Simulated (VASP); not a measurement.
# BeZn3Te4 (Pm-3m) in VASP: further runs

The runs below take BeZn3Te4 through single point, with PBE.

All numbers are computed with VASP 6.6.1; they aren't measurements. Logs are shortened: lines on timing, memory, paths and dates and some standing lists are left out, and cuts for length are marked.

**1. The cell of the first run**

The structure is cubic, space group Pm-3m (No. 221). The conventional cell has a = 5.981 Å, b = 5.981 Å, c = 5.981 Å, α = 90.00°, β = 90.00°, γ = 90.00°. Within 3.9 Å of Be (site symmetry m-3m) lie 6 Zn at 2.99 Å. Zn (site symmetry 4/mmm) has 2 Be at 2.99 Å and 4 Te at 2.99 Å within 3.9 Å. Within 3.9 Å of Te (site symmetry 4/mmm) lie 4 Zn at 2.99 Å and 2 Te at 2.99 Å. Within 3.9 Å of Te (site symmetry m-3m) lie 6 Te at 2.99 Å.

The cell was generated, and may not be a known phase.

**2. Single point, PBE**

INCAR reads:

```
SYSTEM = BeZn3Te4
PREC = Accurate
ENCUT = 600
EDIFF = 1E-6
ISMEAR = 0
SIGMA = 0.2
LREAL = .FALSE.
LASPH = .TRUE.
NELM = 120
ALGO = Normal
ISIF = 2
LWAVE = .FALSE.
LCHARG = .FALSE.
GGA = PE
NBANDS = 41
GGA_COMPAT = .FALSE.
```

KPOINTS reads:

```
regular mesh
0
G
  3 3 3
  0 0 0
```

POSCAR reads:

```
BeZn3Te4
1.0
    5.9806058109      0.0000000000      0.0000000000
    0.0000000000      5.9806058109      0.0000000000
    0.0000000000      0.0000000000      5.9806058109
Be Zn Te
1 3 4
Direct
    0.0000000000      0.0000000000      0.0000000000
    0.5000000000      0.0000000000      0.0000000000
    0.0000000000      0.5000000000      0.0000000000
    0.0000000000      0.0000000000      0.5000000000
    0.0000000000      0.5000000000      0.5000000000
    0.5000000000      0.0000000000      0.5000000000
    0.5000000000      0.5000000000      0.0000000000
    0.5000000000      0.5000000000      0.5000000000
```

Potentials or basis: VASP PAW PBE potentials, release 64 (Be, Zn, Te).

The run is started by

```console
$ cat potpaw_PBE.64/Be/POTCAR potpaw_PBE.64/Zn/POTCAR potpaw_PBE.64/Te/POTCAR > POTCAR
$ mpirun -np 1 vasp_std > vasp.out
```

OUTCAR:

```text
SYSTEM = BeZn3Te4
   PREC = Accurate
   ENCUT = 600
   EDIFF = 1E-6
   ISMEAR = 0
   LREAL = .FALSE.
   LASPH = .TRUE.
   NELM = 120
   ISIF = 2
   GGA = PE

 ion  position               nearest neighbor table
   1  0.000  0.000  0.000-
   2  0.500  0.000  0.000-   6 2.99   7 2.99   6 2.99   7 2.99
   3  0.000  0.500  0.000-   5 2.99   7 2.99   5 2.99   7 2.99
   4  0.000  0.000  0.500-   5 2.99   6 2.99   5 2.99   6 2.99
   5  0.000  0.500  0.500-   3 2.99   4 2.99   8 2.99   3 2.99   4 2.99   8 2.99
   6  0.500  0.000  0.500-   2 2.99   4 2.99   8 2.99   2 2.99   8 2.99   4 2.99
   7  0.500  0.500  0.000-   2 2.99   3 2.99   8 2.99   8 2.99   2 2.99   3 2.99
   8  0.500  0.500  0.500-   5 2.99   6 2.99   7 2.99   7 2.99   6 2.99   5 2.99

  LATTYP: Found a simple cubic cell.
 ALAT       =     5.9806058109

  Lattice vectors:

 A1 = (   5.9806058109,   0.0000000000,   0.0000000000)
 A2 = (   0.0000000000,   5.9806058109,   0.0000000000)
 A3 = (   0.0000000000,   0.0000000000,   5.9806058109)

Analysis of symmetry for initial positions (statically):
=====================================================================
 Subroutine PRICEL returns:
 Original cell was already a primitive cell.

 Routine SETGRP: Setting up the symmetry group for a
 simple cubic supercell.

 Subroutine GETGRP returns: Found 48 space group operations
 (whereof 48 operations were pure point group operations)
 out of a pool of 48 trial point group operations.

The static configuration has the point symmetry O_h .

Analysis of symmetry for dynamics (positions and initial velocities):
=====================================================================
 Subroutine PRICEL returns:
 Original cell was already a primitive cell.

 Routine SETGRP: Setting up the symmetry group for a
 simple cubic supercell.

 Subroutine GETGRP returns: Found 48 space group operations
 (whereof 48 operations were pure point group operations)
 out of a pool of 48 trial point group operations.

The dynamic configuration has the point symmetry O_h .

 Subroutine INISYM returns: Found 48 space group operations
 (whereof 48 operations are pure point group operations),
 and found     1 'primitive' translations

----------------------------------------------------------------------------------------

                                     Primitive cell

  volume of cell :     213.9122

  direct lattice vectors                    reciprocal lattice vectors
     5.980605811  0.000000000  0.000000000     0.167207141  0.000000000  0.000000000
     0.000000000  5.980605811  0.000000000     0.000000000  0.167207141  0.000000000
     0.000000000  0.000000000  5.980605811     0.000000000  0.000000000  0.167207141

  length of vectors
     5.980605811  5.980605811  5.980605811     0.167207141  0.167207141  0.167207141

  position of ions in fractional coordinates (direct lattice)
     0.000000000  0.000000000  0.000000000
     0.500000000  0.000000000  0.000000000
     0.000000000  0.500000000  0.000000000
     0.000000000  0.000000000  0.500000000
     0.000000000  0.500000000  0.500000000
     0.500000000  0.000000000  0.500000000
     0.500000000  0.500000000  0.000000000
     0.500000000  0.500000000  0.500000000

  ion indices of the primitive-cell ions
   primitive index   ion index
                 1           1
                 2           2
                 3           3
                 4           4
                 5           5
                 6           6
                 7           7
                 8           8

----------------------------------------------------------------------------------------

 KPOINTS: regular mesh

Automatic generation of k-mesh.
 Grid dimensions read from file:
 generate k-points for:    3    3    3

 Generating k-lattice:

  Cartesian coordinates                     Fractional coordinates (reciprocal lattice)
     0.055735714  0.000000000  0.000000000     0.333333333  0.000000000  0.000000000
     0.000000000  0.055735714  0.000000000     0.000000000  0.333333333  0.000000000
     0.000000000  0.000000000  0.055735714     0.000000000  0.000000000  0.333333333

  Length of vectors
     0.055735714  0.055735714  0.055735714

  Shift w.r.t. Gamma in fractional coordinates (k-lattice)
     0.000000000  0.000000000  0.000000000

 Subroutine IBZKPT returns following result:
 ===========================================

 Found      4 irreducible k-points:

 Following reciprocal coordinates:
            Coordinates               Weight
  0.000000  0.000000  0.000000      1.000000
  0.333333  0.000000  0.000000      6.000000
  0.333333  0.333333  0.000000     12.000000
  0.333333  0.333333  0.333333      8.000000
   k-points           NKPTS =      4   k-points in BZ     NKDIM =      4   number of bands    NBANDS=     41
   number of dos      NEDOS =    301   number of ions     NIONS =      8
   total plane-waves  NPLWV = 110592
   dimension x,y,z NGX =    48 NGY =   48 NGZ =   48
   dimension x,y,z NGXF=    96 NGYF=   96 NGZF=   96
   ions per type =               1   3   4
   NGX,Y,Z   is equivalent  to a cutoff of  13.34, 13.34, 13.34 a.u.
   NGXF,Y,Z  is equivalent  to a cutoff of  26.69, 26.69, 26.69 a.u.
 SYSTEM =  BeZn3Te4
   PREC   = accura    normal or accurate (medium, high low for compatibility)
   ISTART =      0    job   : 0-new  1-cont  2-samecut
   ICHARG =      2    charge: 1-file 2-atom 10-const
   ISPIN  =      1    spin polarized calculation?
   LNONCOLLINEAR =      F non collinear calculations
   LSORBIT =      F    spin-orbit coupling
   LASPH  =      T    aspherical Exc in radial PAW
   ENCUT  =  600.0 eV  44.10 Ry    6.64 a.u.  11.94 11.94 11.94*2*pi/ulx,y,z
   NELM   =    120;   NELMIN=  2; NELMDL= -5     # of ELM steps
   EDIFF  = 0.1E-05   stopping-criterion for ELM
   LREAL  =      F    real-space projection
   EDIFFG = 0.1E-04   stopping-criterion for IOM
   NSW    =      0    number of steps for IOM
   IBRION =     -1    ionic relax: 0-MD 1-quasi-New 2-CG
   NFREE  =      0    steps in history (QN), initial steepest desc. (CG)
   ISIF   =      2    stress and relaxation
   ISYM   =      2    0-nonsym 1-usesym 2-fastsym
   POTIM  = 0.5000    time-step for ionic-motion
   TEBEG  =    0.0;   TEEND  =   0.0 temperature during run
   PSTRESS=    0.0 pullay stress
   NELECT =      62.0000    total number of electrons
   NUPDOWN=      -1.0000    fix difference up-down
   EMIN   =  10.00;   EMAX   =-10.00  energy-range for DOS
   EFERMI =   0.00;   METHOD = LEGACY
   ISMEAR =     0;   SIGMA  =   0.20  broadening in eV -4-tet -1-fermi 0-gaus
   EFERMI_NEDOS =   21; number of points for ismear=-14 and -15
   IALGO  =     38    algorithm
   IMIX   =      4    mixing-type and parameters
     AMIX     =   0.40;   BMIX     =  1.00
     AMIX_MAG =   1.60;   BMIX_MAG =  1.00
  volume/ion in A,a.u.               =      26.74       180.44
  Fermi-wavevector in a.u.,A,eV,Ry     =   1.083412  2.047351 15.970261  1.173781
  Thomas-Fermi vector in A             =   2.219477
   LORBIT       =      0    0 simple, 1 ext, 2 COOP (PROOUT), +10 PAW based schemes
   GGA     = PE    functional components
   LHFCALC =     F    Hartree Fock is set to
   AEXX    =    0.0000 exact exchange contribution
   IVDW    =     0    specifies the selected vdW correction
   LEPSILON=     F    determine dielectric tensor
   LRPA    =     F    only Hartree local field effects (RPA)
 non-spin polarized calculation
 Gauss-broadening in eV      SIGMA  =   0.20
  energy-cutoff  :      600.00
  volume of cell :      213.91
 maximum number of plane-waves:      7181
 NGX is ok and might be reduce to    48

 number of electron      62.0000057 magnetization

 Free energy of the ion-electron system (eV)
  ---------------------------------------------------
  ext. energy  EPLUGINS =         0.00000000
  ---------------------------------------------------
  free energy    TOTEN  =       -15.41278457 eV

  energy without entropy =      -15.22990219  energy(sigma->0) =      -15.32134338

 E-fermi :   4.6533     XC(G=0):  -9.2995

 val. band max:        4.5859913022   @ k =   0.3333   0.3333   0.3333
 cond. band min:       4.7265008898   @ k =   0.3333   0.3333   0.0000
 fundamental gap:      0.1405095877
 Fermi energy:         4.6532752314

 k-point     1 :       0.0000    0.0000    0.0000
  band No.  band energies     occupation
      1      -9.2672      2.00000
      2      -6.6746      2.00000
      3      -6.6746      2.00000
      4      -5.1093      2.00000
      5      -2.6529      2.00000
      6      -2.6117      2.00000
[... 33 lines left out ...]
     40       7.8655      0.00000
     41       7.8655      0.00000

 k-point     2 :       0.3333    0.0000    0.0000
  band No.  band energies     occupation
      1      -9.0522      2.00000
      2      -7.0710      2.00000
      3      -6.6168      2.00000
      4      -5.4075      2.00000
      5      -2.6826      2.00000
      6      -2.6609      2.00000
[... 33 lines left out ...]
     40       9.0004      0.00000
     41       9.0004      0.00000

 k-point     3 :       0.3333    0.3333    0.0000
  band No.  band energies     occupation
      1      -8.8125      2.00000
      2      -7.0523      2.00000
      3      -6.9320      2.00000
      4      -5.7688      2.00000
      5      -2.6979      2.00000
      6      -2.6874      2.00000
[... 33 lines left out ...]
     40       9.1850      0.00000
     41       9.1965      0.00000

 k-point     4 :       0.3333    0.3333    0.3333
  band No.  band energies     occupation
      1      -8.5374      2.00000
      2      -6.9918      2.00000
      3      -6.9918      2.00000
      4      -6.4592      2.00000
      5      -2.7059      2.00000
      6      -2.7020      2.00000
[... 33 lines left out ...]
     40       8.5723      0.00000
     41       8.8249      0.00000

------------------------ aborting loop because EDIFF is reached ----------------------------------------

  FORCE on cell =-STRESS in cart. coord.  units (eV):
  Direction    XX          YY          ZZ          XY          YZ          ZX
  --------------------------------------------------------------------------------------
  -------------------------------------------------------------------------------------
  Total       -0.3359363     -0.3359363     -0.3359363     -0.0000000     -0.0000000      0.0000000
  in kB       -2.5161233     -2.5161233     -2.5161233     -0.0000000     -0.0000000      0.0000000
  external PRESSURE =      -2.5161233 kB  Pullay stress =       0.0000000 kB

 VOLUME and BASIS-vectors are now :
 -----------------------------------------------------------------------------
  energy-cutoff  :      600.00
  volume of cell :      213.91
      direct lattice vectors                 reciprocal lattice vectors
     5.980605811  0.000000000  0.000000000     0.167207141  0.000000000  0.000000000
     0.000000000  5.980605811  0.000000000     0.000000000  0.167207141  0.000000000
     0.000000000  0.000000000  5.980605811     0.000000000  0.000000000  0.167207141

 POSITION                                       TOTAL-FORCE (eV/Angst)
 -----------------------------------------------------------------------------------
      0.00000      0.00000      0.00000         0.000000      0.000000      0.000000
      2.99030      0.00000      0.00000         0.000000      0.000000      0.000000
      0.00000      2.99030      0.00000         0.000000      0.000000      0.000000
      0.00000      0.00000      2.99030         0.000000      0.000000      0.000000
      0.00000      2.99030      2.99030         0.000000      0.000000      0.000000
      2.99030      0.00000      2.99030         0.000000      0.000000      0.000000
      2.99030      2.99030      0.00000         0.000000      0.000000      0.000000
      2.99030      2.99030      2.99030         0.000000      0.000000      0.000000
 -----------------------------------------------------------------------------------
    total drift:                                0.000000      0.000000      0.000000

  FREE ENERGIE OF THE ION-ELECTRON SYSTEM (eV)
  ---------------------------------------------------
  free  energy   TOTEN  =       -15.4127845681 eV

  energy  without entropy=      -15.2299021907  energy(sigma->0) =      -15.32134338
```

Wall time 52 s (1 thread of Intel Xeon 8481C, shared host); peak memory 0.33 GiB.

Results:

```
Free energy            : -15.4128 eV
Pressure               : -0.3 GPa
Band gap on the k mesh : zero (bands 31 and 32 overlap by 0.18 eV)
```

Caveat: semilocal functionals underestimate gaps, and a narrow one can read as zero; spin-orbit coupling is left out, which moves the levels of the heavy elements.

**3. Single point, PBE**

This run uses another cell than the first one, of 23.03 Å³/atom.

INCAR reads:

```
PREC = Accurate
ENCUT = 600
EDIFF = 1E-6
ISMEAR = 0
SIGMA = 0.2
LREAL = False
LASPH = True
NELM = 120
ALGO = Normal
ISIF = 2
LWAVE = False
LCHARG = False
GGA = PE
NBANDS = 41
GGA_COMPAT = False
```

KPOINTS reads:

```
Automatic mesh
0
Gamma
  3 3 3
```

POSCAR reads:

```
BeZn3Te4
1.0
    5.6903671852      0.0000000000      0.0000000000
    0.0000000000      5.6903671852      0.0000000000
    0.0000000000      0.0000000000      5.6903671852
Be Zn Te
1 3 4
Direct
    0.0000000000      0.0000000000      0.0000000000
    0.0000000000      0.5000000000      0.5000000000
    0.5000000000      0.0000000000      0.5000000000
    0.5000000000      0.5000000000      0.0000000000
    0.5000000000      0.0000000000      0.0000000000
    0.0000000000      0.5000000000      0.0000000000
    0.0000000000      0.0000000000      0.5000000000
    0.5000000000      0.5000000000      0.5000000000
```

Potentials or basis: VASP PAW PBE potentials, release 64 (Be, Zn, Te).

The run is started by

```console
$ cat potpaw_PBE.64/Be/POTCAR potpaw_PBE.64/Zn/POTCAR potpaw_PBE.64/Te/POTCAR > POTCAR
$ mpirun -np 1 vasp_std > vasp.out
```

Run time: 65 s. Hardware: 1 thread of Intel Xeon (Emerald Rapids), shared host; peak memory 0.33 GiB.

The run converged. Its results:

```yaml
Free_energy: -20.3221 eV
Pressure: -0.5 GPa
Band_gap_on_the_k_mesh: zero (bands 31 and 32 overlap by 0.55 eV)
```

Levels at points of the mesh, in eV from the Fermi level:
| k point | band 27 | band 28 | band 29 | band 30 | band 31 | band 32 | band 33 | band 34 | band 35 | band 36 |
| --- | --- | --- | --- | --- | --- | --- | --- | --- | --- | --- |
| (0.00, 0.00, 0.00) | -2.54 | -2.54 | -1.93 | -1.93 | -1.33 | -0.39 | -0.39 | -0.39 | 1.09 | 3.61 |

Caveat: the k points lie up to 0.37 Å⁻¹ apart, too coarse for converged energies and pressures of a metal; semilocal functionals underestimate gaps, and a narrow one can read as zero; spin-orbit coupling is left out, which moves the levels of the heavy elements.

**4. Single point, PBE**

This run uses another cell than the first one, of 26.25 Å³/atom.

INCAR reads:

```
PREC = Accurate ; ENCUT = 600
EDIFF = 1E-6 ; ISMEAR = 0
SIGMA = 0.2 ; LREAL = False
LASPH = True ; NELM = 120
ALGO = Normal ; ISIF = 2
LWAVE = False ; LCHARG = True
GGA = PE ; LELF = True
LVHAR = True ; NBANDS = 41
GGA_COMPAT = False
```

KPOINTS is that of step 3.

POSCAR reads:

```
BeZn3Te4
1.0
    5.9440646300      0.0000000000      0.0000000000
    0.0000000000      5.9440646300      0.0000000000
    0.0000000000      0.0000000000      5.9440646300
Be Zn Te
1 3 4
Direct
    0.5000000000      0.5000000000      0.5000000000
    0.0000000000      0.5000000000      0.5000000000
    0.5000000000      0.0000000000      0.5000000000
    0.5000000000      0.5000000000      0.0000000000
    0.5000000000      0.0000000000      0.0000000000
    0.0000000000      0.5000000000      0.0000000000
    0.0000000000      0.0000000000      0.5000000000
    0.0000000000      0.0000000000      0.0000000000
```

The run is started by

```console
$ cat potpaw_PBE.64/Be/POTCAR potpaw_PBE.64/Zn/POTCAR potpaw_PBE.64/Te/POTCAR > POTCAR
$ mpirun -np 1 vasp_std > vasp.out
```

Wall time 64 s (1 thread of Intel Xeon 8481C, shared host); peak memory 0.33 GiB.

It converged, with:

```
Free energy            : -15.4104 eV
Pressure               : 0.4 GPa
Band gap on the k mesh : zero (bands 31 and 32 overlap by 0.20 eV)
```

Levels at points of the mesh, in eV from the Fermi level:
```
           k point  band 28  band 29  band 30  band 31  band 32  band 33  band 34  band 35
(0.00, 0.00, 0.00)    -2.95    -2.95    -2.22    -2.22     1.07     1.07     1.07     2.15
```

Caveat: semilocal functionals underestimate gaps, and a narrow one can read as zero; spin-orbit coupling is left out, which moves the levels of the heavy elements.

**5. Overview**

| cell | gap on the mesh (eV) | pressure (GPa) |
| --- | --- | --- |
| a = 5.981 Å, 8 atoms, atomic positions A | none | -0.3 |
| a = 5.690 Å, 8 atoms, atomic positions B | none | -0.5 |
| a = 5.944 Å, 8 atoms, atomic positions A | none | 0.4 |

Alike in all rows: task single point; level PBE; potentials or basis VASP PAW PBE potentials, release 64 (Be, Zn, Te); no spin polarisation; k mesh 3 × 3 × 3; cutoff (eV) 600; smearing gaussian 0.2 eV.

Caveats: some runs use coarse meshes; semilocal functionals underestimate gaps, and a narrow one can read as zero; spin-orbit coupling is left out, which moves the levels of the heavy elements.

Absolute energies hang on the potentials; compare differences alone.

The gap in the log of VASP goes by the Fermi energy; the results here count the filled bands.